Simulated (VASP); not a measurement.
# BN (I-4m2) in VASP: single point with r2SCAN

Aim: the single point of BN with r2SCAN.

All numbers are computed with VASP 6.6.1; they aren't measurements. Logs are shortened: lines on timing, memory, paths and dates and some standing lists are left out, and cuts for length are marked.

### Step 1. The cell of the first run

Symmetry: I-4m2, No. 119, tetragonal system. The conventional cell has a = 2.552 Å, b = 2.552 Å, c = 3.501 Å, α = 90.00°, β = 90.00°, γ = 90.00°. Within 2.1 Å of B (site symmetry -4m2) lie 4 N at 1.55 Å. N (site symmetry -4m2) has 4 B at 1.55 Å within 2.1 Å.

### Step 2. Single point, r2SCAN (strain -0.0300 x Voigt [0, 0, 1, 0, 0, 0])

POSCAR

```
BN
1.0
    0.0000000000      1.8048137558      1.7506693431
    1.8048137558      0.0000000000      1.7506693431
    1.8048137558      1.8048137558      0.0000000000
B N
1 1
Direct
    0.0000000000      0.0000000000      0.0000000000
    0.7500000000      0.7500000000      0.7500000000
```

INCAR.step1

```
PREC = Accurate
ENCUT = 1460
ISMEAR = 0
SIGMA = 0.05
LREAL = False
LASPH = True
NELM = 120
NBANDS = 11
GGA = PE
ALGO = Normal
EDIFF = 1E-5
LWAVE = True
LCHARG = False
GGA_COMPAT = False
```

INCAR.step2

```
PREC = Accurate
ENCUT = 1460
EDIFF = 1E-6
ISMEAR = 0
SIGMA = 0.05
LREAL = False
LASPH = True
NELM = 120
ALGO = Normal
ISIF = 2
LWAVE = False
LCHARG = False
METAGGA = R2SCAN
LMIXTAU = True
NBANDS = 11
ISTART = 1
GGA_COMPAT = False
```

KPOINTS

```
regular mesh
0
Gamma
  12 12 12
```

Potentials or basis: VASP PAW PBE potentials, release 64 (B_h, N_h).

Run with:

```console
$ cat potpaw_PBE.64/B_h/POTCAR potpaw_PBE.64/N_h/POTCAR > POTCAR
$ cp INCAR.step1 INCAR
$ mpirun -np 1 vasp_std > vasp.out
$ cp INCAR.step2 INCAR
$ mpirun -np 1 vasp_std > vasp.out
```

OUTCAR:

```text
PREC = Accurate
   ENCUT = 1460
   EDIFF = 1E-6
   ISMEAR = 0
   LREAL = False
   LASPH = True
   NELM = 120
   ISIF = 2
   METAGGA = R2SCAN
   ISTART = 1

 ion  position               nearest neighbor table
   1  0.000  0.000  0.000-
   2  0.750  0.750  0.750-

  LATTYP: Found a body centered tetragonal cell.
 ALAT       =     2.5523920910
 C/A-ratio  =     1.3717871555

  Lattice vectors:

 A1 = (   0.0000000000,  -1.8048137558,  -1.7506693431)
 A2 = (   0.0000000000,   1.8048137558,  -1.7506693431)
 A3 = (   1.8048137558,   0.0000000000,   1.7506693431)

Analysis of symmetry for initial positions (statically):
=====================================================================
 Subroutine PRICEL returns:
 Original cell was already a primitive cell.

 Routine SETGRP: Setting up the symmetry group for a
 body centered tetragonal supercell.

 Subroutine GETGRP returns: Found  8 space group operations
 (whereof  8 operations were pure point group operations)
 out of a pool of 16 trial point group operations.

The static configuration has the point symmetry D_2d.

Analysis of symmetry for dynamics (positions and initial velocities):
=====================================================================
 Subroutine PRICEL returns:
 Original cell was already a primitive cell.

 Routine SETGRP: Setting up the symmetry group for a
 body centered tetragonal supercell.

 Subroutine GETGRP returns: Found  8 space group operations
 (whereof  8 operations were pure point group operations)
 out of a pool of 16 trial point group operations.

The dynamic configuration has the point symmetry D_2d.

 Subroutine INISYM returns: Found  8 space group operations
 (whereof  8 operations are pure point group operations),
 and found     1 'primitive' translations

----------------------------------------------------------------------------------------

                                     Primitive cell

  volume of cell :      11.4051

  direct lattice vectors                    reciprocal lattice vectors
     0.000000000  1.804813756  1.750669343    -0.277036896  0.277036896  0.285605047
     1.804813756  0.000000000  1.750669343     0.277036896 -0.277036896  0.285605047
     1.804813756  1.804813756  0.000000000     0.277036896  0.277036896 -0.285605047

  length of vectors
     2.514397710  2.514397710  2.552392091     0.484839278  0.484839278  0.484839278

  position of ions in fractional coordinates (direct lattice)
     0.000000000  0.000000000  0.000000000
     0.750000000  0.750000000  0.750000000

  ion indices of the primitive-cell ions
   primitive index   ion index
                 1           1
                 2           2

----------------------------------------------------------------------------------------

 KPOINTS: regular mesh

Automatic generation of k-mesh.
 Grid dimensions read from file:
 generate k-points for:   12   12   12

 Generating k-lattice:

  Cartesian coordinates                     Fractional coordinates (reciprocal lattice)
    -0.023086408  0.023086408  0.023800421     0.083333333  0.000000000  0.000000000
     0.023086408 -0.023086408  0.023800421     0.000000000  0.083333333  0.000000000
     0.023086408  0.023086408 -0.023800421     0.000000000  0.000000000  0.083333333

  Length of vectors
     0.040403273  0.040403273  0.040403273

  Shift w.r.t. Gamma in fractional coordinates (k-lattice)
     0.000000000  0.000000000  0.000000000

 Subroutine IBZKPT returns following result:
 ===========================================

 Found    163 irreducible k-points:

 Following reciprocal coordinates:
            Coordinates               Weight
  0.000000  0.000000  0.000000      1.000000
  0.083333 -0.000000  0.000000      8.000000
  0.166667 -0.000000  0.000000      8.000000
  0.250000 -0.000000  0.000000      8.000000
  0.333333 -0.000000  0.000000      8.000000
  0.416667 -0.000000  0.000000      8.000000
[... 16 lines left out ...]
  0.500000  0.166667  0.000000      8.000000
 -0.416667  0.166667  0.000000      8.000000
 [... further k-points ...]
   k-points           NKPTS =    163   k-points in BZ     NKDIM =    163   number of bands    NBANDS=     11
   number of dos      NEDOS =    301   number of ions     NIONS =      2
   total plane-waves  NPLWV =  32768
   dimension x,y,z NGX =    32 NGY =   32 NGZ =   32
   dimension x,y,z NGXF=    64 NGYF=   64 NGZF=   64
   ions per type =               1   1
   NGX,Y,Z   is equivalent  to a cutoff of  21.16, 21.16, 20.84 a.u.
   NGXF,Y,Z  is equivalent  to a cutoff of  42.32, 42.32, 41.69 a.u.
 SYSTEM =  unknown system
   PREC   = accura    normal or accurate (medium, high low for compatibility)
   ISTART =      1    job   : 0-new  1-cont  2-samecut
   ICHARG =      0    charge: 1-file 2-atom 10-const
   ISPIN  =      1    spin polarized calculation?
   LNONCOLLINEAR =      F non collinear calculations
   LSORBIT =      F    spin-orbit coupling
   LASPH  =      T    aspherical Exc in radial PAW
   ENCUT  = 1460.0 eV 107.31 Ry   10.36 a.u.   7.83  7.83  7.95*2*pi/ulx,y,z
   NELM   =    120;   NELMIN=  2; NELMDL=  0     # of ELM steps
   EDIFF  = 0.1E-05   stopping-criterion for ELM
   LREAL  =      F    real-space projection
   EDIFFG = 0.1E-04   stopping-criterion for IOM
   NSW    =      0    number of steps for IOM
   IBRION =     -1    ionic relax: 0-MD 1-quasi-New 2-CG
   NFREE  =      0    steps in history (QN), initial steepest desc. (CG)
   ISIF   =      2    stress and relaxation
   ISYM   =      2    0-nonsym 1-usesym 2-fastsym
   POTIM  = 0.5000    time-step for ionic-motion
   TEBEG  =    0.0;   TEEND  =   0.0 temperature during run
   PSTRESS=    0.0 pullay stress
   NELECT =       8.0000    total number of electrons
   NUPDOWN=      -1.0000    fix difference up-down
   EMIN   =  10.00;   EMAX   =-10.00  energy-range for DOS
   EFERMI =   0.00;   METHOD = LEGACY
   ISMEAR =     0;   SIGMA  =   0.05  broadening in eV -4-tet -1-fermi 0-gaus
   EFERMI_NEDOS =   21; number of points for ismear=-14 and -15
   IALGO  =     38    algorithm
   IMIX   =      4    mixing-type and parameters
     AMIX     =   0.40;   BMIX     =  1.00
     AMIX_MAG =   1.60;   BMIX_MAG =  1.00
  volume/ion in A,a.u.               =       5.70        38.48
  Fermi-wavevector in a.u.,A,eV,Ry     =   1.454583  2.748763 28.787368  2.115812
  Thomas-Fermi vector in A             =   2.571717
   LORBIT       =      0    0 simple, 1 ext, 2 COOP (PROOUT), +10 PAW based schemes
   METAGGA = R2SCAN    functional components
   LHFCALC =     F    Hartree Fock is set to
   AEXX    =    0.0000 exact exchange contribution
   IVDW    =     0    specifies the selected vdW correction
   LEPSILON=     F    determine dielectric tensor
   LRPA    =     F    only Hartree local field effects (RPA)
 non-spin polarized calculation
 Gauss-broadening in eV      SIGMA  =   0.05
  energy-cutoff  :     1460.00
  volume of cell :       11.41
 maximum number of plane-waves:      1464
   NGX = 15   NGY = 15   NGZ = 15

 number of electron       8.0000000 magnetization

 Free energy of the ion-electron system (eV)
  ---------------------------------------------------
  ext. energy  EPLUGINS =         0.00000000
  ---------------------------------------------------
  free energy    TOTEN  =       -19.17654925 eV

  energy without entropy =      -19.17654925  energy(sigma->0) =      -19.17654925

 E-fermi :   9.9797     XC(G=0): -13.9456

 val. band max:        9.6175193562   @ k =   0.0000   0.0000   0.0000
 cond. band min:      14.0909307633   @ k =   0.5000   0.5000   0.0000
 fundamental gap:      4.4734114071
 Fermi energy:         9.9797160053

 k-point     1 :       0.0000    0.0000    0.0000
  band No.  band energies     occupation
      1     -12.2723      2.00000
      2       9.3200      2.00000
      3       9.3200      2.00000
      4       9.6175      2.00000
      5      19.0040      0.00000
      6      19.2269      0.00000
      7      19.2269      0.00000
      8      21.0864      0.00000
      9      36.2681      0.00000
     10      37.7420      0.00000
     11      39.1762      0.00000

 k-point     2 :       0.0833   -0.0000    0.0000
  band No.  band energies     occupation
      1     -12.0923      2.00000
      2       8.4310      2.00000
      3       9.1144      2.00000
      4       9.3564      2.00000
      5      19.2327      0.00000
      6      19.5187      0.00000
      7      19.5648      0.00000
      8      21.6511      0.00000
      9      35.8164      0.00000
     10      35.9233      0.00000
     11      36.8950      0.00000

 k-point     3 :       0.1667   -0.0000    0.0000
  band No.  band energies     occupation
      1     -11.5592      2.00000
      2       6.2032      2.00000
      3       8.6130      2.00000
      4       8.9044      2.00000
      5      19.6518      0.00000
      6      20.1762      0.00000
      7      20.2463      0.00000
      8      23.0374      0.00000
      9      34.3451      0.00000
     10      34.8335      0.00000
     11      35.6385      0.00000

 k-point     4 :       0.2500   -0.0000    0.0000
  band No.  band energies     occupation
      1     -10.6985      2.00000
      2       3.5683      2.00000
      3       8.0319      2.00000
      4       8.3958      2.00000
      5      19.9818      0.00000
      6      20.7491      0.00000
      7      20.9656      0.00000
      8      24.4616      0.00000
      9      34.1568      0.00000
     10      34.2632      0.00000
     11      35.0947      0.00000
[... 239 lines left out ...]
 k-point    22 :       0.4167    0.1667    0.0000
  band No.  band energies     occupation
      1      -8.5442      2.00000
      2       0.6050      2.00000
      3       6.0062      2.00000
      4       6.3257      2.00000
      5      18.4963      0.00000
      6      23.3234      0.00000
      7      23.4276      0.00000
      8      24.2527      0.00000
      9      31.7527      0.00000
     10      38.1298      0.00000
     11      39.7280      0.00000

 k-point    23 :       0.5000    0.1667    0.0000
  band No.  band energies     occupation
      1      -7.5477      2.00000
      2      -1.0089      2.00000
      3       5.7246      2.00000
      4       6.0660      2.00000
      5      18.8147      0.00000
      6      23.1208      0.00000
      7      23.2806      0.00000
      8      25.7802      0.00000
      9      31.9761      0.00000
     10      38.2835      0.00000
     11      39.0005      0.00000

 k-point    24 :      -0.4167    0.1667    0.0000
  band No.  band energies     occupation
      1      -7.4216      2.00000
      2      -1.2007      2.00000
      3       5.2860      2.00000
      4       6.3969      2.00000
      5      19.2445      0.00000
      6      22.7130      0.00000
      7      23.1385      0.00000
      8      26.7552      0.00000
      9      32.0090      0.00000
     10      36.4300      0.00000
     11      38.4361      0.00000

 [... further k-points ...]

------------------------ aborting loop because EDIFF is reached ----------------------------------------

  FORCE on cell =-STRESS in cart. coord.  units (eV):
  Direction    XX          YY          ZZ          XY          YZ          ZX
  --------------------------------------------------------------------------------------
  -------------------------------------------------------------------------------------
  Total        0.4010734      0.4010734      1.7875723      0.0000000      0.0000000      0.0000000
  in kB       56.3424185     56.3424185    251.1165218      0.0000000      0.0000000      0.0000000
  external PRESSURE =     121.2671196 kB  Pullay stress =       0.0000000 kB

 VOLUME and BASIS-vectors are now :
 -----------------------------------------------------------------------------
  energy-cutoff  :     1460.00
  volume of cell :       11.41
      direct lattice vectors                 reciprocal lattice vectors
     0.000000000  1.804813756  1.750669343    -0.277036896  0.277036896  0.285605047
     1.804813756  0.000000000  1.750669343     0.277036896 -0.277036896  0.285605047
     1.804813756  1.804813756  0.000000000     0.277036896  0.277036896 -0.285605047

 POSITION                                       TOTAL-FORCE (eV/Angst)
 -----------------------------------------------------------------------------------
      0.00000      0.00000      0.00000         0.000000      0.000000     -0.000000
      2.70722      2.70722      2.62600        -0.000000     -0.000000      0.000000
 -----------------------------------------------------------------------------------
    total drift:                                0.000000      0.000000     -0.000000

  FREE ENERGIE OF THE ION-ELECTRON SYSTEM (eV)
  ---------------------------------------------------
  free  energy   TOTEN  =       -19.1765492538 eV

  energy  without entropy=      -19.1765492538  energy(sigma->0) =      -19.17654925
```

It took 1.8 min on 1 thread of Intel Xeon 6975P-C (Granite Rapids), shared host; peak memory 0.24 GiB.

Results:

```yaml
Free_energy: -19.1765 eV
Pressure: 12.1 GPa
Band_gap_on_the_k_mesh: 4.47 eV (least direct gap 9.39 eV)
```

Caveat: the cell differs from its parent crystal (strain -0.0300 x Voigt [0, 0, 1, 0, 0, 0]); the stress differs along the axes, from 6 to 25 GPa; the PAW data sets were made with another functional, which shifts forces and pressure a little.
